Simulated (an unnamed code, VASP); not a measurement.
**One calculation of CdO, two programs**

INCAR

```
SYSTEM = CdO
AGGAC    = 1.0          
AGGAX    = 1.0          
ALDAC    = 0.0          
ALDAX    = 1.0          
ALGO     = Normal         ! electronic algorithm
EDIFF    = 1E-6           ! SCF threshold, eV
ENCUT    = 600            ! plane-wave cutoff, eV
GGA      = B5             ! functional
GGA_COMPAT= .False.      
ISIF     = 2              ! what is computed and relaxed
ISMEAR   = -1             ! smearing method
IVDW     = 12             ! dispersion correction
LASPH    = .True.         ! aspherical terms in the spheres
LCHARG   = .True.         ! write CHGCAR
LELF     = .True.         ! ELF
LREAL    = .False.        ! projectors in reciprocal space
LVHAR    = .True.       
LWAVE    = .False.        ! write WAVECAR
NBANDS   = 16             ! bands
NELM     = 120            ! most SCF steps
PREC     = Accurate       ! precision mode
SIGMA    = 0.05           ! smearing width, eV
VDW_A1   = 0.4298       
VDW_A2   = 4.2359       
VDW_S6   = 1.0          
VDW_S8   = 2.6996
```

The input KPOINTS:

```
k-points
0
Gamma
  10 10 10
  0 0 0
```

File POSCAR:

```
CdO
1.0
    0.0000000000      2.3495000000      2.3495000000
    2.3495000000      0.0000000000      2.3495000000
    2.3495000000      2.3495000000      0.0000000000
Cd O
1 1
Direct
    0.0000000000      0.0000000000      0.0000000000
    0.5000000000      0.5000000000      0.5000000000
```

Contents of input.yaml:

```yaml
crystal:
  lattice:
    - [0.0, 2.3495, 2.3495]
    - [2.3495, 0.0, 2.3495]
    - [2.3495, 2.3495, 0.0]
  atoms:
    - { symbol: Cd, position: [0.0, 0.0, 0.0] }
    - { symbol: O, position: [0.5, 0.5, 0.5] }
hamiltonian:
  xc: blyp
  pseudopotentials: { kind: paw }
  dispersion: d3bj
kpoints:
  mp_grid: { grid: [10, 10, 10] }
scf:
  occupations: { method: fermi_dirac, width: 0.05 }
output:
  forces: true
  stress: true
  eigenvalues: true
```

Alike in both runs: task single point; functional BLYP; dispersion D3(BJ); k mesh 10 × 10 × 10; occupations fermi-dirac, width 0.05 eV; no spin polarisation.

|  | VASP | unnamed code |
| --- | --- | --- |
| version | VASP 6.6.1 | unnamed code |
| potentials or method | VASP PAW PBE potentials, release 64 (Cd, O) | unnamed-code PAW |
| plane-wave cutoff (eV) | 600 | 420 |
| valence electrons in the cell | 18 | 26 |

|  | VASP | unnamed code | unnamed code less VASP |
| --- | --- | --- | --- |
| gap on the k mesh at the Fermi level (eV) | none | none | - |
| pressure (GPa) | 5.5 | 4.0 | -1.54 |

VASP's potentials were made for PBE, not for BLYP. A gap of «none» marks a metal or a gap that the smearing closes. VASP's potentials hold 18 valence electrons a cell and the unnamed code's 26, so a difference there can come from the potentials and not from the codes.

How long it took:

|  | VASP | unnamed code |
| --- | --- | --- |
| wall time | not given | 0.81 s |
| run on | 1 core | 2 threads |
| processor | Intel Xeon 6975P-C (Granite Rapids) | Arm Neoverse V1 |
| launch command | `mpirun -np 1 vasp_std > vasp.out` | `dft run input.yaml --threads 2 --pin off --max-ram 5120MiB --backend cpu --events-out ev --progress --plain --runs-dir out` |

Each run was timed once on a shared host, so it is rough. A run may also have computed things that aren't shown. The unnamed code was a development build.
